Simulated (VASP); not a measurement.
A run of VASP 6.6.1:

The input INCAR:

```
  PREC = Accurate
  ENCUT = 600
  EDIFF = 1E-7
  ISMEAR = 1
  SIGMA = 0.2
  LREAL = False
  LASPH = True
  NELM = 120
  ALGO = Normal
  ISIF = 3
  LWAVE = False
  LCHARG = False
  GGA = PE
  IVDW = 12
  IBRION = 2
  NSW = 100
  EDIFFG = -0.002
  PSTRESS = 204.0
  GGA_COMPAT = False
  NELMIN = 4
```

Contents of KPOINTS:

```
regular mesh
0
Gamma
  18 18 18
```

Contents of POSCAR:

```
MoN2
1.0
    1.5119232896      0.8729093171      3.6021007067
   -1.5119232896      0.8729093171      3.6021007067
    0.0000000000     -1.7458186377      3.6021007059
Mo N
1 2
Direct
    1.0082304314      0.0082304314      0.0082304314
    0.2311584085      0.2311584085      0.2311584085
    0.4206111601      0.4206111601      0.4206111601
```

Potentials or basis: VASP PAW PBE potentials, release 64 (Mo_sv, N).

The run is started by

```console
$ cat potpaw_PBE.64/Mo_sv/POTCAR potpaw_PBE.64/N/POTCAR > POTCAR
$ mpirun -np 1 vasp_std > vasp.out
```

Hardware: 1 thread of Oxide Virtual Turin-like Processor, with other jobs on the host.

Estimate the wall time of this run.

It took 29 min on 1 thread of Oxide Virtual Turin-like Processor (shared host), peak memory 0.43 GiB. Counts: scf iterations 59, k points 580, ion steps 8.
